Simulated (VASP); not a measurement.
# Sc8H (I-4m2) in VASP: single point with PBE

Aim: the single point of Sc8H with PBE.

All numbers are computed with VASP 6.6.1; they aren't measurements. Logs are shortened: lines on timing, memory, paths and dates and some standing lists are left out, and cuts for length are marked.

### 1 The cell of the first run

The typed cell holds 9 atoms: a = 6.575 Å, b = 6.575 Å, c = 6.576 Å, α = 59.99°, β = 59.99°, γ = 60.01°.

### 2 Single point, PBE

INCAR

```
SYSTEM = Sc8H
  ALGO = Normal
  EDIFF = 1E-6
  ENCUT = 520
  GGA = PE
  ISIF = 2
  ISMEAR = 0
  LASPH = .TRUE.
  LCHARG = .FALSE.
  LREAL = .FALSE.
  LWAVE = .FALSE.
  NBANDS = 54
  NELM = 60
  PREC = Accurate
  SIGMA = 0.1
```

KPOINTS

```
k-points
0
G
  4 4 4
  0 0 0
```

POSCAR

```
Sc8H
1.0
    6.5738453025      0.1150213873      0.0253318870
    3.1860939357      5.7512763988      0.0359735226
    3.2346493994      1.9341417760      5.3890282166
Sc H
8 1
Direct
    0.0022896749      0.0022901455      0.0023023814
    0.0022902186      0.0022899581      0.4931183122
    0.0023024473      0.4931183444      0.0022899336
   -0.0007688347      0.5002447588      0.5002616177
    0.4931182820      0.0023025436      0.0022902837
    0.5002448078     -0.0007689856      0.5002621789
    0.5002616094      0.5002621242     -0.0007688728
    0.5002616310      0.5002611250      0.5002443175
    0.1250001637      0.1249999861      0.1249998478
```

Potentials or basis: VASP PAW PBE potentials, release 64 (Sc_sv, H).

Started as:

```bash
$ cat potpaw_PBE.64/Sc_sv/POTCAR potpaw_PBE.64/H/POTCAR > POTCAR
$ mpirun -np 1 vasp_std > vasp.out
```

OUTCAR:

```text
SYSTEM = Sc8H
   EDIFF = 1E-6
   ENCUT = 520
   GGA = PE
   ISIF = 2
   ISMEAR = 0
   LASPH = .TRUE.
   LREAL = .FALSE.
   NELM = 60
   PREC = Accurate

 ion  position               nearest neighbor table
   1  0.002  0.002  0.002-   9 1.98   5 3.23   3 3.23   2 3.23   4 3.29   4 3.29   6 3.29   6 3.29
                             7 3.29   7 3.29   5 3.35   3 3.35   2 3.35
   2  0.002  0.002  0.493-   9 1.98   3 3.23   5 3.23   1 3.23   6 3.29   4 3.29   6 3.29   4 3.29
                             8 3.29   8 3.29   3 3.35   5 3.35   1 3.35
   3  0.002  0.493  0.002-   9 1.98   2 3.23   1 3.23   5 3.23   8 3.29   8 3.29   7 3.29   7 3.29
                             4 3.29   4 3.29   2 3.35   1 3.35   5 3.35
   4  0.999  0.500  0.500-   7 3.28   8 3.28   6 3.28   1 3.29   1 3.29   2 3.29   2 3.29   3 3.29
                             3 3.29   7 3.29   8 3.29   6 3.29
   5  0.493  0.002  0.002-   9 1.98   2 3.23   1 3.23   3 3.23   8 3.29   8 3.29   7 3.29   7 3.29
                             6 3.29   6 3.29   2 3.35   1 3.35   3 3.35
   6  0.500  0.999  0.500-   7 3.28   8 3.28   4 3.28   1 3.29   1 3.29   2 3.29   2 3.29   5 3.29
                             5 3.29   7 3.29   8 3.29   4 3.29
   7  0.500  0.500  0.999-   6 3.28   4 3.28   8 3.28   3 3.29   3 3.29   5 3.29   5 3.29   1 3.29
                             1 3.29   6 3.29   4 3.29   8 3.29
   8  0.500  0.500  0.500-   4 3.28   6 3.28   7 3.28   5 3.29   5 3.29   3 3.29   3 3.29   2 3.29
                             2 3.29   4 3.29   6 3.29   7 3.29
   9  0.125  0.125  0.125-   3 1.98   5 1.98   2 1.98   1 1.98

  LATTYP: Found a base centered monoclinic cell.
 ALAT       =    11.3872353046
 B/A-ratio  =     0.5774925120
 C/A-ratio  =     0.5775001448
 COS(beta)  =    -0.5774851412

  Lattice vectors:

 A1 = (   3.3391959031,  -1.8191203887,  -5.3636963296)
 A2 = (  -0.0485554637,   3.8171346228,  -5.3530546940)
 A3 = (   3.2346493994,   1.9341417760,   5.3890282166)

Analysis of symmetry for initial positions (statically):
=====================================================================
 Subroutine PRICEL returns:
 Original cell was already a primitive cell.

 Routine SETGRP: Setting up the symmetry group for a
 base centered monoclinic supercell.

 Subroutine GETGRP returns: Found  2 space group operations
 (whereof  2 operations were pure point group operations)
 out of a pool of  4 trial point group operations.

The static configuration has the point symmetry C_1h.

Analysis of symmetry for dynamics (positions and initial velocities):
=====================================================================
 Subroutine PRICEL returns:
 Original cell was already a primitive cell.

 Routine SETGRP: Setting up the symmetry group for a
 base centered monoclinic supercell.

 Subroutine GETGRP returns: Found  2 space group operations
 (whereof  2 operations were pure point group operations)
 out of a pool of  4 trial point group operations.

The dynamic configuration has the point symmetry C_1h.

 Subroutine INISYM returns: Found  2 space group operations
 (whereof  2 operations are pure point group operations),
 and found     1 'primitive' translations

----------------------------------------------------------------------------------------

                                     Primitive cell

  volume of cell :     201.0143

  direct lattice vectors                    reciprocal lattice vectors
     6.573845302  0.115021387  0.025331887     0.153840853 -0.084837683 -0.061891143
     3.186093936  5.751276399  0.035973523    -0.002839888  0.175831751 -0.061402071
     3.234649399  1.934141776  5.389028217    -0.000704193 -0.000774943  0.186263020

  length of vectors
     6.574900279  6.574927291  6.576130037     0.186265816  0.186266164  0.186265963

  position of ions in fractional coordinates (direct lattice)
     0.002289675  0.002290145  0.002302381
     0.002290219  0.002289958  0.493118312
     0.002302447  0.493118344  0.002289934
     0.999231165  0.500244759  0.500261618
     0.493118282  0.002302544  0.002290284
     0.500244808  0.999231014  0.500262179
     0.500261609  0.500262124  0.999231127
     0.500261631  0.500261125  0.500244317
     0.125000164  0.124999986  0.124999848

  ion indices of the primitive-cell ions
   primitive index   ion index
                 1           1
                 2           2
                 3           3
                 4           4
                 5           5
                 6           6
                 7           7
                 8           8
                 9           9

----------------------------------------------------------------------------------------

 KPOINTS: k-points

Automatic generation of k-mesh.
 Grid dimensions read from file:
 generate k-points for:    4    4    4

 Generating k-lattice:

  Cartesian coordinates                     Fractional coordinates (reciprocal lattice)
     0.038460213 -0.021209421 -0.015472786     0.250000000 -0.000000000  0.000000000
    -0.000709972  0.043957938 -0.015350518    -0.000000000  0.250000000  0.000000000
    -0.000176048 -0.000193736  0.046565755     0.000000000  0.000000000  0.250000000

  Length of vectors
     0.046566454  0.046566541  0.046566491

  Shift w.r.t. Gamma in fractional coordinates (k-lattice)
     0.000000000  0.000000000  0.000000000

 Subroutine IBZKPT returns following result:
 ===========================================

 Found     24 irreducible k-points:

 Following reciprocal coordinates:
            Coordinates               Weight
  0.000000  0.000000  0.000000      1.000000
  0.250000 -0.000000 -0.000000      4.000000
  0.500000 -0.000000 -0.000000      2.000000
  0.250000  0.250000 -0.000000      2.000000
  0.500000  0.250000 -0.000000      4.000000
 -0.250000  0.250000  0.000000      2.000000
[... 16 lines left out ...]
 -0.250000  0.250000  0.500000      2.000000
  0.500000  0.500000  0.500000      1.000000
   k-points           NKPTS =     24   k-points in BZ     NKDIM =     24   number of bands    NBANDS=     54
   number of dos      NEDOS =    301   number of ions     NIONS =      9
   total plane-waves  NPLWV = 125000
   dimension x,y,z NGX =    50 NGY =   50 NGZ =   50
   dimension x,y,z NGXF=   100 NGYF=  100 NGZF=  100
   ions per type =               8   1
   NGX,Y,Z   is equivalent  to a cutoff of  12.64, 12.64, 12.64 a.u.
   NGXF,Y,Z  is equivalent  to a cutoff of  25.28, 25.28, 25.28 a.u.
 SYSTEM =  Sc8H
   PREC   = accura    normal or accurate (medium, high low for compatibility)
   ISTART =      0    job   : 0-new  1-cont  2-samecut
   ICHARG =      2    charge: 1-file 2-atom 10-const
   ISPIN  =      1    spin polarized calculation?
   LNONCOLLINEAR =      F non collinear calculations
   LSORBIT =      F    spin-orbit coupling
   LASPH  =      T    aspherical Exc in radial PAW
   ENCUT  =  520.0 eV  38.22 Ry    6.18 a.u.  12.22 12.23 12.23*2*pi/ulx,y,z
   NELM   =     60;   NELMIN=  2; NELMDL= -5     # of ELM steps
   EDIFF  = 0.1E-05   stopping-criterion for ELM
   LREAL  =      F    real-space projection
[... 7 lines left out ...]
   TEBEG  =    0.0;   TEEND  =   0.0 temperature during run
   PSTRESS=    0.0 pullay stress
   NELECT =      89.0000    total number of electrons
   NUPDOWN=      -1.0000    fix difference up-down
   EMIN   =  10.00;   EMAX   =-10.00  energy-range for DOS
   EFERMI =   0.00;   METHOD = LEGACY
   ISMEAR =     0;   SIGMA  =   0.10  broadening in eV -4-tet -1-fermi 0-gaus
   EFERMI_NEDOS =   21; number of points for ismear=-14 and -15
   IALGO  =     38    algorithm
   IMIX   =      4    mixing-type and parameters
     AMIX     =   0.40;   BMIX     =  1.00
     AMIX_MAG =   1.60;   BMIX_MAG =  1.00
  volume/ion in A,a.u.               =      22.33       150.72
  Fermi-wavevector in a.u.,A,eV,Ry     =   1.247755  2.357914 21.182795  1.556892
  Thomas-Fermi vector in A             =   2.381872
   LORBIT       =      0    0 simple, 1 ext, 2 COOP (PROOUT), +10 PAW based schemes
   GGA     = PE    functional components
   LHFCALC =     F    Hartree Fock is set to
   AEXX    =    0.0000 exact exchange contribution
   IVDW    =     0    specifies the selected vdW correction
   LEPSILON=     F    determine dielectric tensor
   LRPA    =     F    only Hartree local field effects (RPA)
 non-spin polarized calculation
 Gauss-broadening in eV      SIGMA  =   0.10
  energy-cutoff  :      520.00
  volume of cell :      201.01
 maximum number of plane-waves:      5444
 NGX is ok and might be reduce to    50

 number of electron      89.0000014 magnetization

 Free energy of the ion-electron system (eV)
  ---------------------------------------------------
  ext. energy  EPLUGINS =         0.00000000
  ---------------------------------------------------
  free energy    TOTEN  =       -53.91262407 eV

  energy without entropy =      -53.82651557  energy(sigma->0) =      -53.86956982

 E-fermi :   3.6838     XC(G=0):  -9.8597

 val. band max:        3.6720208264   @ k =  -0.2500   0.2500   0.5000
 cond. band min:       3.6918064339   @ k =  -0.2500   0.2500   0.2500
 fundamental gap:      0.0197856075
 Fermi energy:         3.6838035834

 k-point     1 :       0.0000    0.0000    0.0000
  band No.  band energies     occupation
      1     -45.8181      2.00000
      2     -45.7639      2.00000
      3     -45.7624      2.00000
      4     -45.7623      2.00000
      5     -45.7623      2.00000
      6     -45.7447      2.00000
[... 46 lines left out ...]
     53       5.1350      0.00000
     54       5.1419      0.00000

 k-point     2 :       0.2500   -0.0000   -0.0000
  band No.  band energies     occupation
      1     -45.8101      2.00000
      2     -45.7712      2.00000
      3     -45.7606      2.00000
      4     -45.7598      2.00000
      5     -45.7598      2.00000
      6     -45.7473      2.00000
[... 46 lines left out ...]
     53       4.9711      0.00000
     54       4.9735      0.00000

 k-point     3 :       0.5000   -0.0000   -0.0000
  band No.  band energies     occupation
      1     -45.7925      2.00000
      2     -45.7889      2.00000
      3     -45.7558      2.00000
      4     -45.7544      2.00000
      5     -45.7544      2.00000
      6     -45.7527      2.00000
[... 46 lines left out ...]
     53       4.5458      0.00000
     54       4.5472      0.00000
[... 1084 lines left out ...]
 k-point    23 :      -0.2500    0.2500    0.5000
  band No.  band energies     occupation
      1     -45.7805      2.00000
      2     -45.7763      2.00000
      3     -45.7756      2.00000
      4     -45.7717      2.00000
      5     -45.7513      2.00000
      6     -45.7497      2.00000
[... 46 lines left out ...]
     53       4.8289      0.00000
     54       4.9614      0.00000

 k-point    24 :       0.5000    0.5000    0.5000
  band No.  band energies     occupation
      1     -45.7925      2.00000
      2     -45.7889      2.00000
      3     -45.7558      2.00000
      4     -45.7544      2.00000
      5     -45.7544      2.00000
      6     -45.7526      2.00000
[... 46 lines left out ...]
     53       4.5457      0.00000
     54       4.5472      0.00000

------------------------ aborting loop because EDIFF is reached ----------------------------------------

  FORCE on cell =-STRESS in cart. coord.  units (eV):
  Direction    XX          YY          ZZ          XY          YZ          ZX
  --------------------------------------------------------------------------------------
  -------------------------------------------------------------------------------------
  Total        0.2250964      0.2207432      0.2233639      0.0041264     -0.0041432     -0.0068910
  in kB        1.7941231      1.7594255      1.7803141      0.0328895     -0.0330230     -0.0549245
  external PRESSURE =       1.7779542 kB  Pullay stress =       0.0000000 kB

 VOLUME and BASIS-vectors are now :
 -----------------------------------------------------------------------------
  energy-cutoff  :      520.00
  volume of cell :      201.01
      direct lattice vectors                 reciprocal lattice vectors
     6.573845302  0.115021387  0.025331887     0.153840853 -0.084837683 -0.061891143
     3.186093936  5.751276399  0.035973523    -0.002839888  0.175831751 -0.061402071
     3.234649399  1.934141776  5.389028217    -0.000704193 -0.000774943  0.186263020

 POSITION                                       TOTAL-FORCE (eV/Angst)
 -----------------------------------------------------------------------------------
      0.02980      0.01789      0.01255        -0.023984     -0.014397     -0.010021
      1.61742      0.96719      2.65757        -0.000160     -0.000152      0.029896
      1.59366      2.84075      0.03014        -0.000442      0.028209     -0.009877
      9.78079      3.95956      2.73923        -0.019143      0.010488      0.007721
      3.25643      0.07439      0.02492         0.024687     -0.013598     -0.009956
      8.09035      6.77197      2.74455         0.000292     -0.021848      0.007660
      8.11469      4.86734      5.41555         0.000128      0.000121     -0.023141
      6.50064      3.90222      2.72650         0.018756      0.011259      0.007754
      1.62432      0.97505      0.68129        -0.000134     -0.000081     -0.000037
 -----------------------------------------------------------------------------------
    total drift:                                0.000328     -0.000562      0.000032

  FREE ENERGIE OF THE ION-ELECTRON SYSTEM (eV)
  ---------------------------------------------------
  free  energy   TOTEN  =       -53.9126240667 eV

  energy  without entropy=      -53.8265155745  energy(sigma->0) =      -53.86956982
```

It took 11 min on 1 thread of AMD EPYC 7R43 (Zen 3), shared host; peak memory 0.4 GiB.

Results:

```
Free energy            : -53.9126 eV
Pressure               : 0.2 GPa
Largest force          : 0.030 eV/Å
Band gap on the k mesh : zero (an odd number of electrons rules out a gap without spin polarisation)
```

Forces on the atoms (eV/Å):
```
Sc  -0.024 -0.014 -0.010
Sc   0.000  0.000  0.030
Sc   0.000  0.028 -0.010
Sc  -0.019  0.010  0.008
Sc   0.025 -0.014 -0.010
Sc   0.000 -0.022  0.008
Sc   0.000  0.000 -0.023
Sc   0.019  0.011  0.008
H    0.000  0.000  0.000
```
